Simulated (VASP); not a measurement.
The system is Be2CdO3.

```
Be Cd O
1.0
     4.69692    0.00000    0.00000
    -2.34846    4.06765    0.00000
     0.00000    0.00000    3.32344
Be Cd O
2 1 3
Direct
  0.33333 0.66667 0.00000
  0.66667 0.33333 0.00000
  0.00000 0.00000 0.00000
  0.50000 0.00000 0.50000
  0.50000 0.50000 0.50000
  0.00000 0.50000 0.50000
```

The cell was built from a structure type or drawn by symmetry, and may not be a known phase.

* Program: VASP 6.6.1
* Task: relaxation of cell and atoms
* Functional: PBE
* Potentials or basis: VASP PAW PBE potentials, release 64 (Be, Cd, O)
* Cutoff: 600 eV
* k mesh: 3 × 3 × 4
* Occupations: gaussian, width 0.15 eV
* Spin: no spin polarisation

At the start: pressure -11.1 GPa; volume 10.58 Å³/atom.

Where does the relaxation end?

Over 8 steps the energy falls by 1003.5 meV/atom and the volume is 8.79 Å³/atom (-16.9 %); space group P6/mmm (No. 191, to 0.1 Å) before and after.

The path:
```tsv
step	energy change (eV)	largest force (eV/Å)	pressure (GPa)	volume (Å³)
1	0.0000	0.0000	-11.08	63.50
2	-5.8639	0.0000	-7.79	55.42
3	-5.9945	0.0000	-4.82	54.47
4	-6.0038	0.0000	-3.72	54.19
5	-6.0035	0.0000	-2.80	53.96
6	-6.0147	0.0000	1.22	52.55
7	-6.0153	0.0000	0.45	52.80
8	-6.0212	0.0000	0.06	52.76
```

Final structure:
```yaml
crystal:
  lattice:
    - [4.92990, 0.00000, 0.00000]
    - [-2.46495, 4.26942, 0.00000]
    - [0.00000, 0.00000, 2.50660]
  atoms:
    - { symbol: Be, position: [0.33333, 0.66667, 0.00000] }
    - { symbol: Be, position: [0.66667, 0.33333, 0.00000] }
    - { symbol: Cd, position: [0.00000, 0.00000, 0.00000] }
    - { symbol: O, position: [0.50000, 0.00000, 0.50000] }
    - { symbol: O, position: [0.50000, 0.50000, 0.50000] }
    - { symbol: O, position: [0.00000, 0.50000, 0.50000] }
```

Caveat: the k points lie up to 0.63 Å⁻¹ apart in the final cell; the volume moved by over 15 % at a fixed basis, so the end points are rough.

Run time: the PBE cell relaxation behind this (6 atoms in its input) took 2.5 min on one MPI rank of Intel Xeon 8259CL. The command was `mpirun -np 1 vasp_std > vasp.out`. The host was shared with other jobs.
